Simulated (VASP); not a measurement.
A run of VASP 6.6.1:

File INCAR:

```
SYSTEM = Si2As2O
  PREC = Accurate
  ENCUT = 520
  EDIFF = 1E-6
  ISMEAR = 0
  SIGMA = 0.1
  LREAL = .FALSE.
  LASPH = .TRUE.
  NELM = 80
  ALGO = Fast
  ISIF = 2
  LWAVE = .FALSE.
  LCHARG = .TRUE.
  GGA = PE
  LELF = .TRUE.
  LVHAR = .TRUE.
  NBANDS = 20
```

The input KPOINTS:

```
regular mesh
0
G
  6 6 6
  0 0 0
```

Contents of POSCAR:

```
Si2As2O
1.0
   -2.0037952000      2.0037952000      4.8810293900
    2.0037952000     -2.0037952000      4.8810293900
    2.0037952000      2.0037952000     -4.8810293900
Si As O
2 2 1
Direct
    0.2500000000      0.7500000000      0.5000000000
    0.7500000000      0.2500000000      0.5000000000
    0.3801606000      0.3801606000      0.0000000000
    0.6198394000      0.6198394000      0.0000000000
    0.0000000000      0.0000000000      0.0000000000
```

Potentials or basis: VASP PAW PBE potentials, release 64 (Si, As, O).

Launch:

```console
$ cat potpaw_PBE.64/Si/POTCAR potpaw_PBE.64/As/POTCAR potpaw_PBE.64/O/POTCAR > POTCAR
$ mpirun -np 1 vasp_std > vasp.out
```

Hardware: 1 thread of Oxide Virtual Turin-like Processor, on a shared host.

How long does it take, and how much memory?

It took 2.6 min on 1 thread of Oxide Virtual Turin-like Processor, on a shared host, peak memory 0.24 GiB. Counts: scf iterations 16, k points 30.
